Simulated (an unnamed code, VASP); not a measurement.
SnO2: VASP beside the unnamed code

INCAR

```
SYSTEM = SnO2
PREC = Accurate
ENCUT = 600
EDIFF = 1E-6
ISMEAR = 0
SIGMA = 0.01
LREAL = .FALSE.
LASPH = .TRUE.
NELM = 80
ALGO = Normal
ISIF = 3
LWAVE = .FALSE.
LCHARG = .FALSE.
IBRION = 2
NSW = 80
EDIFFG = -0.005
```

KPOINTS

```
Automatic mesh
0
G
  6 4 6
  0 0 0
```

The input POSCAR:

```
SnO2
1.0
    4.7880040000      0.0000000000      0.0000000000
    0.0000000000      4.8665820000      0.0000000000
    0.0000000000      0.0000000000      3.2408980000
Sn O
2 4
Direct
    0.5000000000      0.5000000000      0.5000000000
    0.0000000000      0.0000000000      0.0000000000
    0.2918550000      0.3210420000      0.0000000000
    0.7918550000      0.1789580000      0.5000000000
    0.2081450000      0.8210420000      0.5000000000
    0.7081450000      0.6789580000      0.0000000000
```

Input for the unnamed code:

```yaml
crystal:
  lattice:
    - [4.788004, 0.0, 0.0]
    - [0.0, 4.866582, 0.0]
    - [0.0, 0.0, 3.240898]
  atoms:
    - { symbol: Sn, position: [0.5, 0.5, 0.5] }
    - { symbol: Sn, position: [0.0, 0.0, 0.0] }
    - { symbol: O, position: [0.291855, 0.321042, 0.0] }
    - { symbol: O, position: [0.791855, 0.178958, 0.5] }
    - { symbol: O, position: [0.208145, 0.821042, 0.5] }
    - { symbol: O, position: [0.708145, 0.678958, 0.0] }
basis:
  ecutwfc: 421.77648681281397
kpoints:
  mp_grid:
    grid: [6, 4, 6]
hamiltonian:
  xc: lda
  dispersion: none
scf:
  convergence:
    dr2_threshold: 1.0e-09
  occupations:
    method: fixed
relax:
  f_tol: 0.005
  max_steps: 60
  cell: {}
```

Alike in both runs: task relaxation of cell and atoms; functional LDA; k mesh 6 × 4 × 6; no spin polarisation.

```csv
,VASP,unnamed code
version,VASP 6.6.1,unnamed code
potentials or method,"VASP PAW LDA potentials, release 64 (Sn_d, O), cutoff 600 eV","plane waves, PAW"
occupations,"gaussian, width 0.01 eV",fixed
valence electrons in the cell,52,52
```

|  | VASP | unnamed code | unnamed code less VASP |
| --- | --- | --- | --- |
| relaxed volume (Å³/atom) | 11.90 | 11.86 | -0.044 |
| relaxed length of the cell vector where the two differ most in proportion (Å) | 3.196 | 3.190 | -0.0052 |

LDA's correlation is that of Perdew and Zunger in VASP and of Perdew and Wang (1992) in the unnamed code. The unnamed code's warnings: stress scf threshold loose.
